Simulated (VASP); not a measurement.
Wanted: the native input for a VASP 6.6.1 run.

* Task: single point
* Functional: PBE
* Potentials or basis: VASP PAW PBE potentials, release 64 (Cr_pv)
* Cutoff: 520 eV
* k mesh: 15 × 15 × 15
* Occupations: methfessel-paxton, width 0.03 eV
* Spin: no spin polarisation
* Dipole correction: no
* Further INCAR settings: ALGO = Normal; EDIFF = 1e-06; NBANDS = 12

The structure of Cr lies in POSCAR:

```
Cr
1.0
   -1.4243177237      1.4243177237      1.4243177237
    1.4243177237     -1.4243177237      1.4243177237
    1.4243177237      1.4243177237     -1.4243177237
Cr
1
Direct
    0.0000000000      0.0000000000      0.0000000000
```

One way to write it, as run:

INCAR

```
  PREC = Accurate
  ENCUT = 520
  EDIFF = 1E-6
  ISMEAR = 1
  SIGMA = 0.03
  LREAL = F
  LASPH = T
  NELM = 60
  ALGO = Normal
  ISIF = 2
  LWAVE = F
  LCHARG = F
  GGA = PE
  NBANDS = 12
```

KPOINTS

```
Automatic mesh
0
Gamma
  15 15 15
```

Potentials or basis: VASP PAW PBE potentials, release 64 (Cr_pv).

Command:

```bash
$ cat potpaw_PBE.64/Cr_pv/POTCAR > POTCAR
$ mpirun -np 1 vasp_std > vasp.out
```

Results of the run:

```
Pressure               : -0.9 GPa
Band gap on the k mesh : zero (band 6 reaches 13.30 eV, above the bottom of band 7 at 10.07 eV)
```

Caveat: the run has no spin polarisation.

Run time: 9.3 s on 1 thread of Intel Xeon 6975P-C, on a shared host, peak memory 0.13 GiB.
